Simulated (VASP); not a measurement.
Input of a VASP 6.6.1 run:

File INCAR:

```
SYSTEM = CdTe
ALGO     = Normal         ! electronic algorithm
DIPOL    = 0.5 0.5 0.375
EDIFF    = 1E-6           ! SCF threshold, eV
ENCUT    = 400            ! plane-wave cutoff, eV
GGA      = PE             ! functional
GGA_COMPAT= .FALSE.      
IDIPOL   = 3            
ISIF     = 2              ! what is computed and relaxed
ISMEAR   = 0              ! smearing method
IVDW     = 12             ! dispersion correction
LASPH    = .TRUE.         ! aspherical terms in the spheres
LCHARG   = .FALSE.        ! write CHGCAR
LDIPOL   = .TRUE.       
LREAL    = .FALSE.        ! projectors in reciprocal space
LWAVE    = .FALSE.        ! write WAVECAR
NBANDS   = 26             ! bands
NELM     = 120            ! most SCF steps
NELMDL   = -8           
PREC     = Accurate       ! precision mode
SIGMA    = 0.05           ! smearing width, eV
```

Contents of KPOINTS:

```
k-points
0
G
  6 6 1
  0 0 0
```

Contents of POSCAR:

```
CdTe
1.0
    4.6795460501      0.0000000000      0.0000000000
   -2.3397730250      4.0526057576      0.0000000000
    0.0000000000      0.0000000000     18.5599064158
Cd Te
2 2
Direct
    0.3333333333      0.6666666667      0.2710117764
    0.3333333333      1.6666666667      0.5070018245
    0.6666666667      0.3333333333      0.2424581191
    0.6666666667      1.3333333333      0.4784481672
```

Potentials or basis: VASP PAW PBE potentials, release 64 (Cd, Te).

Launch:

```sh
$ cat potpaw_PBE.64/Cd/POTCAR potpaw_PBE.64/Te/POTCAR > POTCAR
$ mpirun -np 1 vasp_std > vasp.out
```

Task: Predict the dispersion energy per atom.

Result: -0.207 eV.

Task: What does it give for the band gap on the k mesh?

Result: 0.60 eV (least direct gap 0.63 eV).

Task: Predict the largest force.

Result: 0.089 eV/Å.

Forces in eV/Å, atoms in the order of the input:
```
Cd   0.000  0.000  0.057
Cd   0.000  0.000  0.046
Te   0.000  0.000 -0.089
Te   0.000  0.000 -0.015
```

Caveat: the cell differs from its parent crystal (layers slid over each other); semilocal functionals underestimate gaps, and a narrow one can read as zero; spin-orbit coupling is left out, which moves the levels of the heavy elements.

Timing: the PBE+D3(BJ) single point behind this (4 atoms in its input) took 1.8 min on one MPI rank of Intel Xeon 8481C. The host was shared with other jobs, which can slow a run.
